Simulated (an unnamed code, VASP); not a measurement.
One calculation of SrCo3, two programs

The input INCAR:

```
PREC = Accurate ; ENCUT = 520
EDIFF = 1E-7 ; ISMEAR = 0
SIGMA = 0.05 ; LREAL = F
LASPH = T ; NELM = 150
ALGO = Normal ; ISIF = 2
LWAVE = F ; LCHARG = F
ISPIN = 2 ; MAGMOM = 0 1.5 1.5 1.5
LORBIT = 11 ; LMAXMIX = 4
GGA = PS ; NBANDS = 30
```

File KPOINTS:

```
regular mesh
0
Gamma
  8 8 8
```

Contents of POSCAR:

```
SrCo3
1.0
    4.2073943815      0.0000000000      0.0000000000
    0.0000000000      4.2073943815      0.0000000000
    0.0000000000      0.0000000000      4.2073943815
Sr Co
1 3
Direct
    0.0000000000      0.0000000000      0.0000000000
    0.0000000000      0.5000000000      0.5000000000
    0.5000000000      0.5000000000      0.0000000000
    0.5000000000      0.0000000000      0.5000000000
```

Input for the unnamed code:

```yaml
crystal:
  lattice:
    - [4.2073943815, 0.0, 0.0]
    - [0.0, 4.2073943815, 0.0]
    - [0.0, 0.0, 4.2073943815]
  atoms:
    - { symbol: Sr, position: [0.0, 0.0, 0.0] }
    - { symbol: Co, position: [0.0, 0.5, 0.5], spin: 1.5 }
    - { symbol: Co, position: [0.5, 0.5, 0.0], spin: 1.5 }
    - { symbol: Co, position: [0.5, 0.0, 0.5], spin: 1.5 }
basis:
  ecutwfc: 420
  ecutrho_ratio: 4
kpoints:
  mp_grid: { grid: [8, 8, 8] }
hamiltonian:
  xc: pbesol
scf:
  occupations: { method: gaussian, width: 0.05 }
output:
  forces: true
  stress: true
  eigenvalues: true
  populations: true
magnetization:
  spin_polarized: true
```

Alike in both runs: task single point; functional PBEsol; k mesh 8 × 8 × 8; occupations gaussian, width 0.05 eV; collinear spin.

|  | VASP | unnamed code |
| --- | --- | --- |
| version | VASP 6.6.1 | unnamed code |
| potentials or method | VASP PAW PBE potentials, release 64 (Sr_sv, Co) | scalar-relativistic, plane waves, PAW |
| plane-wave cutoff (eV) | 520 | 420 |
| valence electrons in the cell | 37 | 61 |

```tsv
	VASP	unnamed code	unnamed code less VASP
gap on the k mesh at the Fermi level (eV)	none	none	-
pressure (GPa)	-12.0	-12.4	-0.34
net moment per atom (μB)	1.08	1.09	+0.009
size of the moment on the site where the two differ most (μB)	1.58	1.60	+0.021
```

VASP's potentials were made for PBE, not for PBEsol. Site moments also hang on the region over which each program counts them. A gap of «none» marks a metal or a gap that the smearing closes. The functional is the same, so the differences come from potentials, cutoffs and numerics. VASP's potentials hold 37 valence electrons a cell and the unnamed code's 61, so a difference there can come from the potentials and not from the codes.
